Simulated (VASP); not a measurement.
# Na (Fd-3m) in VASP: single point with PBEsol

Aim: the single point of Na with PBEsol.

Program: VASP 6.6.1. These are calculated values, not measurements. Logs are shortened: lines on timing, memory, paths and dates and some standing lists are left out, and cuts for length are marked.

## 1. The cell of the first run

It takes space group Fd-3m (No. 227, cubic). Conventional cell: a = 7.790 Å, b = 7.790 Å, c = 7.790 Å, α = 90.00°, β = 90.00°, γ = 90.00°. Within 4.4 Å of Na (site symmetry -43m) lie 4 Na at 3.37 Å.

This isn't the form of Na at room conditions, which is bcc.

## 2. Single point, PBEsol

INCAR

```
SYSTEM = Na
PREC     = Accurate       ! precision mode
ENCUT    = 500            ! plane-wave cutoff, eV
EDIFF    = 1E-6           ! SCF threshold, eV
ISMEAR   = -1             ! smearing method
SIGMA    = 0.1            ! smearing width, eV
LREAL    = .False.        ! projectors in reciprocal space
LASPH    = .True.         ! aspherical terms in the spheres
NELM     = 120            ! most SCF steps
ALGO     = Normal         ! electronic algorithm
ISIF     = 2              ! what is computed and relaxed
LWAVE    = .False.        ! write WAVECAR
LCHARG   = .False.        ! write CHGCAR
GGA      = PS             ! functional
NBANDS   = 14             ! bands
GGA_COMPAT= .False.
```

KPOINTS

```
regular mesh
0
Gamma
  5 5 5
  0 0 0
```

POSCAR

```
Na
1.0
    0.0000000000      3.8950000000      3.8950000000
    3.8950000000      0.0000000000      3.8950000000
    3.8950000000      3.8950000000      0.0000000000
Na
2
Direct
    0.0000000000      0.0000000000      0.0000000000
    0.2500000000      0.2500000000      0.2500000000
```

Potentials or basis: VASP PAW PBE potentials, release 64 (Na_pv).

On the command line:

```console
$ cat potpaw_PBE.64/Na_pv/POTCAR > POTCAR
$ mpirun -np 1 vasp_std > vasp.out
```

OUTCAR:

```text
SYSTEM = Na
   PREC = Accurate
   ENCUT = 500
   EDIFF = 1E-6
   ISMEAR = -1
   LREAL = .False.
   LASPH = .True.
   NELM = 120
   ISIF = 2
   GGA = PS

 ion  position               nearest neighbor table
   1  0.000  0.000  0.000-
   2  0.250  0.250  0.250-

  LATTYP: Found a face centered cubic cell.
 ALAT       =     7.7900000000

  Lattice vectors:

 A1 = (   0.0000000000,   3.8950000000,   3.8950000000)
 A2 = (   3.8950000000,   0.0000000000,   3.8950000000)
 A3 = (   3.8950000000,   3.8950000000,   0.0000000000)

Analysis of symmetry for initial positions (statically):
=====================================================================
 Subroutine PRICEL returns:
 Original cell was already a primitive cell.

 Routine SETGRP: Setting up the symmetry group for a
 face centered cubic supercell.

 Subroutine GETGRP returns: Found 48 space group operations
 (whereof 24 operations were pure point group operations)
 out of a pool of 48 trial point group operations.

The static configuration has the point symmetry T_d .
 The point group associated with its full space group is O_h .

Analysis of symmetry for dynamics (positions and initial velocities):
=====================================================================
 Subroutine PRICEL returns:
 Original cell was already a primitive cell.

 Routine SETGRP: Setting up the symmetry group for a
 face centered cubic supercell.

 Subroutine GETGRP returns: Found 48 space group operations
 (whereof 24 operations were pure point group operations)
 out of a pool of 48 trial point group operations.

The dynamic configuration has the point symmetry T_d .
 The point group associated with its full space group is O_h .

 Subroutine INISYM returns: Found 48 space group operations
 (whereof 24 operations are pure point group operations),
 and found     1 'primitive' translations

----------------------------------------------------------------------------------------

                                     Primitive cell

  volume of cell :     118.1823

  direct lattice vectors                    reciprocal lattice vectors
     0.000000000  3.895000000  3.895000000    -0.128369705  0.128369705  0.128369705
     3.895000000  0.000000000  3.895000000     0.128369705 -0.128369705  0.128369705
     3.895000000  3.895000000  0.000000000     0.128369705  0.128369705 -0.128369705

  length of vectors
     5.508361825  5.508361825  5.508361825     0.222342851  0.222342851  0.222342851

  position of ions in fractional coordinates (direct lattice)
     0.000000000  0.000000000  0.000000000
     0.250000000  0.250000000  0.250000000

  ion indices of the primitive-cell ions
   primitive index   ion index
                 1           1
                 2           2

----------------------------------------------------------------------------------------

 KPOINTS: regular mesh

Automatic generation of k-mesh.
 Grid dimensions read from file:
 generate k-points for:    5    5    5

 Generating k-lattice:

  Cartesian coordinates                     Fractional coordinates (reciprocal lattice)
    -0.025673941  0.025673941  0.025673941     0.200000000  0.000000000  0.000000000
     0.025673941 -0.025673941  0.025673941     0.000000000  0.200000000  0.000000000
     0.025673941  0.025673941 -0.025673941     0.000000000  0.000000000  0.200000000

  Length of vectors
     0.044468570  0.044468570  0.044468570

  Shift w.r.t. Gamma in fractional coordinates (k-lattice)
     0.000000000  0.000000000  0.000000000

 Subroutine IBZKPT returns following result:
 ===========================================

 Found     10 irreducible k-points:

 Following reciprocal coordinates:
            Coordinates               Weight
  0.000000  0.000000  0.000000      1.000000
  0.200000  0.000000  0.000000      8.000000
  0.400000  0.000000  0.000000      8.000000
  0.200000  0.200000  0.000000      6.000000
  0.400000  0.200000  0.000000     24.000000
 -0.400000  0.200000  0.000000     24.000000
 -0.200000  0.200000  0.000000     12.000000
  0.400000  0.400000  0.000000      6.000000
 -0.400000  0.400000  0.000000     12.000000
 -0.400000  0.400000  0.200000     24.000000
   k-points           NKPTS =     10   k-points in BZ     NKDIM =     10   number of bands    NBANDS=     14
   number of dos      NEDOS =    301   number of ions     NIONS =      2
   total plane-waves  NPLWV =  64000
   dimension x,y,z NGX =    40 NGY =   40 NGZ =   40
   dimension x,y,z NGXF=    80 NGYF=   80 NGZF=   80
   ions per type =               2
   NGX,Y,Z   is equivalent  to a cutoff of  12.07, 12.07, 12.07 a.u.
   NGXF,Y,Z  is equivalent  to a cutoff of  24.14, 24.14, 24.14 a.u.
 SYSTEM =  Na
   PREC   = accura    normal or accurate (medium, high low for compatibility)
   ISTART =      0    job   : 0-new  1-cont  2-samecut
   ICHARG =      2    charge: 1-file 2-atom 10-const
   ISPIN  =      1    spin polarized calculation?
   LNONCOLLINEAR =      F non collinear calculations
   LSORBIT =      F    spin-orbit coupling
   LASPH  =      T    aspherical Exc in radial PAW
   ENCUT  =  500.0 eV  36.75 Ry    6.06 a.u.  10.04 10.04 10.04*2*pi/ulx,y,z
   NELM   =    120;   NELMIN=  2; NELMDL= -5     # of ELM steps
   EDIFF  = 0.1E-05   stopping-criterion for ELM
   LREAL  =      F    real-space projection
   EDIFFG = 0.1E-04   stopping-criterion for IOM
   NSW    =      0    number of steps for IOM
   IBRION =     -1    ionic relax: 0-MD 1-quasi-New 2-CG
   NFREE  =      0    steps in history (QN), initial steepest desc. (CG)
   ISIF   =      2    stress and relaxation
   ISYM   =      2    0-nonsym 1-usesym 2-fastsym
   POTIM  = 0.5000    time-step for ionic-motion
   TEBEG  =    0.0;   TEEND  =   0.0 temperature during run
   PSTRESS=    0.0 pullay stress
   NELECT =      14.0000    total number of electrons
   NUPDOWN=      -1.0000    fix difference up-down
   EMIN   =  10.00;   EMAX   =-10.00  energy-range for DOS
   EFERMI =   0.00;   METHOD = LEGACY
   ISMEAR =    -1;   SIGMA  =   0.10  broadening in eV -4-tet -1-fermi 0-gaus
   EFERMI_NEDOS =   21; number of points for ismear=-14 and -15
   IALGO  =     38    algorithm
   IMIX   =      4    mixing-type and parameters
     AMIX     =   0.40;   BMIX     =  1.00
     AMIX_MAG =   1.60;   BMIX_MAG =  1.00
  volume/ion in A,a.u.               =      59.09       398.77
  Fermi-wavevector in a.u.,A,eV,Ry     =   0.804020  1.519377  8.795456  0.646448
  Thomas-Fermi vector in A             =   1.911997
   LORBIT       =      0    0 simple, 1 ext, 2 COOP (PROOUT), +10 PAW based schemes
   GGA     = PS    functional components
   LHFCALC =     F    Hartree Fock is set to
   AEXX    =    0.0000 exact exchange contribution
   IVDW    =     0    specifies the selected vdW correction
   LEPSILON=     F    determine dielectric tensor
   LRPA    =     F    only Hartree local field effects (RPA)
 non-spin polarized calculation
  energy-cutoff  :      500.00
  volume of cell :      118.18
 maximum number of plane-waves:      3010
   NGX = 21   NGY = 21   NGZ = 21

 number of electron      14.0000005 magnetization

 Free energy of the ion-electron system (eV)
  ---------------------------------------------------
  ext. energy  EPLUGINS =         0.00000000
  ---------------------------------------------------
  free energy    TOTEN  =        -2.09267161 eV

  energy without entropy =       -2.04681511  energy(sigma->0) =       -2.06974336

 E-fermi :  -0.7801     XC(G=0):  -5.3300

 val. band max:       -1.2639604823   @ k =  -0.4000   0.4000   0.2000
 cond. band min:      -0.7004107220   @ k =  -0.4000   0.2000   0.0000
 fundamental gap:      0.5635497603
 Fermi energy:        -0.7801049287

 k-point     1 :       0.0000    0.0000    0.0000
  band No.  band energies     occupation
      1     -26.1325      2.00000
      2     -26.1325      2.00000
      3     -26.1325      2.00000
      4     -26.1061      2.00000
      5     -26.1061      2.00000
      6     -26.1061      2.00000
      7      -3.2008      2.00000
      8       3.5484      0.00000
      9       3.5484      0.00000
     10       3.5484      0.00000
     11       3.8906      0.00000
     12       3.8906      0.00000
     13       3.8906      0.00000
     14       5.4161      0.00000

 k-point     2 :       0.2000    0.0000    0.0000
  band No.  band energies     occupation
      1     -26.1335      2.00000
      2     -26.1335      2.00000
      3     -26.1322      2.00000
      4     -26.1067      2.00000
      5     -26.1052      2.00000
      6     -26.1052      2.00000
      7      -2.9026      2.00000
      8       1.4974      0.00000
      9       3.0480      0.00000
     10       3.0480      0.00000
     11       4.0368      0.00000
     12       4.4487      0.00000
     13       4.4487      0.00000
     14       5.2855      0.00000

 k-point     3 :       0.4000    0.0000    0.0000
  band No.  band energies     occupation
      1     -26.1350      2.00000
      2     -26.1350      2.00000
      3     -26.1316      2.00000
      4     -26.1077      2.00000
      5     -26.1038      2.00000
      6     -26.1038      2.00000
      7      -2.0343      1.99999
      8      -0.4667      0.08345
      9       2.8488      0.00000
     10       2.8488      0.00000
     11       3.7681      0.00000
     12       3.7681      0.00000
     13       3.9070      0.00000
     14       4.7868      0.00000
[... 86 lines left out ...]
 k-point     9 :      -0.4000    0.4000    0.0000
  band No.  band energies     occupation
      1     -26.1382      2.00000
      2     -26.1373      2.00000
      3     -26.1217      2.00000
      4     -26.1175      2.00000
      5     -26.1015      2.00000
      6     -26.1007      2.00000
      7      -0.6793      0.53475
      8      -0.5629      0.20466
      9       0.1657      0.00016
     10       1.6615      0.00000
     11       2.3002      0.00000
     12       3.8699      0.00000
     13       6.7756      0.00000
     14       6.8638      0.00000

 k-point    10 :      -0.4000    0.4000    0.2000
  band No.  band energies     occupation
      1     -26.1380      2.00000
      2     -26.1370      2.00000
      3     -26.1237      2.00000
      4     -26.1154      2.00000
      5     -26.1018      2.00000
      6     -26.1010      2.00000
      7      -1.2640      1.98429
      8       0.1088      0.00028
      9       0.3578      0.00002
     10       0.9035      0.00000
     11       4.0696      0.00000
     12       4.1333      0.00000
     13       4.7416      0.00000
     14       6.4506      0.00000

------------------------ aborting loop because EDIFF is reached ----------------------------------------

  FORCE on cell =-STRESS in cart. coord.  units (eV):
  Direction    XX          YY          ZZ          XY          YZ          ZX
  --------------------------------------------------------------------------------------
  -------------------------------------------------------------------------------------
  Total       -0.2337077     -0.2337077     -0.2337077     -0.0000000      0.0000000      0.0000000
  in kB       -3.1683353     -3.1683353     -3.1683353     -0.0000000      0.0000000      0.0000000
  external PRESSURE =      -3.1683353 kB  Pullay stress =       0.0000000 kB

 VOLUME and BASIS-vectors are now :
 -----------------------------------------------------------------------------
  energy-cutoff  :      500.00
  volume of cell :      118.18
      direct lattice vectors                 reciprocal lattice vectors
     0.000000000  3.895000000  3.895000000    -0.128369705  0.128369705  0.128369705
     3.895000000  0.000000000  3.895000000     0.128369705 -0.128369705  0.128369705
     3.895000000  3.895000000  0.000000000     0.128369705  0.128369705 -0.128369705

 POSITION                                       TOTAL-FORCE (eV/Angst)
 -----------------------------------------------------------------------------------
      0.00000      0.00000      0.00000        -0.000000     -0.000000     -0.000000
      1.94750      1.94750      1.94750         0.000000      0.000000      0.000000
 -----------------------------------------------------------------------------------
    total drift:                               -0.000000     -0.000000      0.000000

  FREE ENERGIE OF THE ION-ELECTRON SYSTEM (eV)
  ---------------------------------------------------
  free  energy   TOTEN  =        -2.0926716111 eV

  energy  without entropy=       -2.0468151060  energy(sigma->0) =       -2.06974336
```

It took 10 s on 1 thread of Intel Xeon (Emerald Rapids), shared host; peak memory 0.22 GiB.

What came out:

* Free energy: -2.0927 eV
* Pressure: -0.3 GPa
* Band gap on the k mesh: zero (bands 7 and 8 overlap by 0.02 eV)

Levels at points of the mesh, in eV from the Fermi level:
| k point | band 4 | band 5 | band 6 | band 7 | band 8 | band 9 | band 10 | band 11 |
| --- | --- | --- | --- | --- | --- | --- | --- | --- |
| (0.00, 0.00, 0.00) | -25.33 | -25.33 | -25.33 | -2.42 | 4.33 | 4.33 | 4.33 | 4.67 |

Caveat: the PAW data sets were made with another functional, which shifts forces and pressure a little.

The gap in the log of VASP goes by the Fermi energy; the results here count the filled bands.